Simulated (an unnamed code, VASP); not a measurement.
## SrO in VASP and in the unnamed code

File INCAR:

```
SYSTEM = SrO
ALGO = Normal
EDIFF = 1E-6
ENCUT = 600
GGA = PS
GGA_COMPAT = .FALSE.
ISIF = 2
ISMEAR = 0
LASPH = .TRUE.
LCHARG = .TRUE.
LELF = .TRUE.
LREAL = .FALSE.
LVHAR = .TRUE.
LWAVE = .FALSE.
NBANDS = 15
NELM = 120
PREC = Accurate
SIGMA = 0.01
```

KPOINTS

```
k-points
0
G
  6 6 6
  0 0 0
```

Contents of POSCAR:

```
SrO
1.0
   -0.0216392081      2.5465331913      2.5465331913
    2.5465331913     -0.0216392081      2.5465331913
    2.5465331913      2.5465331913     -0.0216392081
Sr O
1 1
Direct
    0.0000000000      0.0000000000      0.0000000000
    0.5000000000      0.5000000000      0.5000000000
```

Input for the unnamed code:

```yaml
crystal:
  lattice:
    - [-0.0216392081, 2.5465331913, 2.5465331913]
    - [2.5465331913, -0.0216392081, 2.5465331913]
    - [2.5465331913, 2.5465331913, -0.0216392081]
  atoms:
    - { symbol: Sr, position: [0.0, 0.0, 0.0] }
    - { symbol: O, position: [0.5, 0.5, 0.5] }
basis: {}
kpoints:
  mp_grid: { grid: [6, 6, 6] }
  band_path:
    path:
      - [0.0, 0.0, 0.0]
      - [0.0, 0.0, 0.0]
      - [0.0, 0.0, 0.0]
      - [0.0, 0.0, 0.0]
      - [0.0, 0.0, 0.0]
      - [0.0, 0.0, 0.0]
      - [0.0, 0.0, 0.0]
      - [0.0, 0.0, 0.0]
      - [0.0, 0.0, 0.0]
      - [0.0, 0.0, 0.0]
      - [0.0, 0.0, 0.0]
      - [0.0, 0.0, 0.0]
      - [0.0, 0.0, 0.0]
      - [0.0, 0.0, 0.0]
      - [0.0, 0.0, 0.0]
      - [0.0, 0.0, 0.0]
      - [0.0, 0.0, 0.0]
      - [0.0, 0.0, 0.0]
      - [0.0, 0.0, 0.0]
      - [0.0, 0.0, 0.0]
      - [0.0, 0.0, 0.0]
      - [0.0, 0.0, 0.0]
      - [0.0, 0.0, 0.0]
      - [0.0, 0.0, 0.0]
      - [0.0, 0.0, 0.0]
      - [0.0, 0.0, 0.0]
      - [0.3, 0.3, 0.0]
      - [0.3166666667, 0.3166666667, 0.0]
      - [0.3333333333, 0.3333333333, 0.0]
      - [0.35, 0.35, 0.0]
      - [0.3666666667, 0.3666666667, 0.0]
      - [0.3833333333, 0.3833333333, 0.0]
      - [0.4, 0.4, 0.0]
      - [0.4166666667, 0.4166666667, 0.0]
      - [0.4333333333, 0.4333333333, 0.0]
      - [0.45, 0.45, 0.0]
      - [0.4666666667, 0.4666666667, 0.0]
      - [0.4833333333, 0.4833333333, 0.0]
      - [0.5, 0.5, 0.0]
      - [0.0, 0.3, 0.3]
      - [0.0, 0.3166666667, 0.3166666667]
      - [0.0, 0.3333333333, 0.3333333333]
      - [0.0, 0.35, 0.35]
      - [0.0, 0.3666666667, 0.3666666667]
      - [0.0, 0.3833333333, 0.3833333333]
      - [0.0, 0.4, 0.4]
      - [0.0, 0.4166666667, 0.4166666667]
      - [0.0, 0.4333333333, 0.4333333333]
      - [0.0, 0.45, 0.45]
      - [0.0, 0.4666666667, 0.4666666667]
      - [0.0, 0.4833333333, 0.4833333333]
      - [0.0, 0.5, 0.5]
      - [0.5, 0.5, 0.5]
      - [0.5, 0.5, 0.5]
      - [0.5, 0.5, 0.5]
      - [0.5, 0.5, 0.5]
      - [0.5, 0.5, 0.5]
      - [0.5, 0.5, 0.5]
      - [0.5, 0.5, 0.5]
      - [0.5, 0.5, 0.5]
      - [0.5, 0.5, 0.5]
      - [0.5, 0.5, 0.5]
      - [0.5, 0.5, 0.5]
      - [0.5, 0.5, 0.5]
      - [0.5, 0.5, 0.5]
      - [0.0, 0.0, 0.5]
      - [0.0, 0.0, 0.5]
      - [0.0, 0.0, 0.5]
      - [0.0, 0.0, 0.5]
      - [0.0, 0.0, 0.5]
      - [0.0, 0.0, 0.5]
      - [0.0, 0.0, 0.5]
      - [0.0, 0.0, 0.5]
      - [0.0, 0.0, 0.5]
      - [0.0, 0.0, 0.5]
      - [0.0, 0.0, 0.5]
      - [0.0, 0.0, 0.5]
      - [0.0, 0.0, 0.5]
      - [0.5, 0.5, 0.5]
      - [0.5, 0.5, 0.5]
      - [0.5, 0.5, 0.5]
      - [0.5, 0.5, 0.5]
      - [0.5, 0.5, 0.5]
      - [0.5, 0.5, 0.5]
      - [0.5, 0.5, 0.5]
      - [0.5, 0.5, 0.5]
      - [0.5, 0.5, 0.5]
      - [0.5, 0.5, 0.5]
      - [0.5, 0.5, 0.5]
      - [0.5, 0.5, 0.5]
      - [0.5, 0.5, 0.5]
      - [0.0, 0.0, 0.5]
      - [0.0, 0.0, 0.5]
      - [0.0, 0.0, 0.5]
      - [0.0, 0.0, 0.5]
      - [0.0, 0.0, 0.5]
      - [0.0, 0.0, 0.5]
      - [0.0, 0.0, 0.5]
      - [0.0, 0.0, 0.5]
      - [0.0, 0.0, 0.5]
      - [0.0, 0.0, 0.5]
      - [0.0, 0.0, 0.5]
      - [0.0, 0.0, 0.5]
      - [0.0, 0.0, 0.5]
    npoints: 1
hamiltonian:
  xc: pbesol
  pseudopotentials: { kind: all_electron, lapw: {} }
scf:
  occupations: { method: fixed }
  n_extra_bands: 5
output:
  eigenvalues: true
```

Alike in both runs: task single point; functional PBEsol; k mesh 6 × 6 × 6; no spin polarisation.

```csv
,VASP,unnamed code
version,VASP 6.6.1,unnamed code
potentials or method,"VASP PAW PBE potentials, release 64 (Sr_sv, O), cutoff 600 eV","scalar-relativistic, all-electron LAPW"
occupations,"gaussian, width 0.01 eV",fixed
```

```csv
,VASP,unnamed code,unnamed code less VASP
gap on the k mesh at the Fermi level (eV),3.13,3.17,+0.047
least direct gap on the mesh (eV),3.21,3.24,+0.036
```

VASP's potentials were made for PBE, not for PBEsol. The unnamed code ran all-electron here, and VASP with PAW potentials.

Run times:

- unnamed code: 1.9 s of wall time on 4 threads of an Intel Xeon 6975P-C (Granite Rapids), started by `dft run input.yaml --threads 4 --pin off --max-ram 10240MiB --backend cpu --events-out ev --progress --plain --runs-dir out`.

Each run was timed once on a shared host, so it is rough. A run may also have computed things that aren't shown. The unnamed code was a development build.
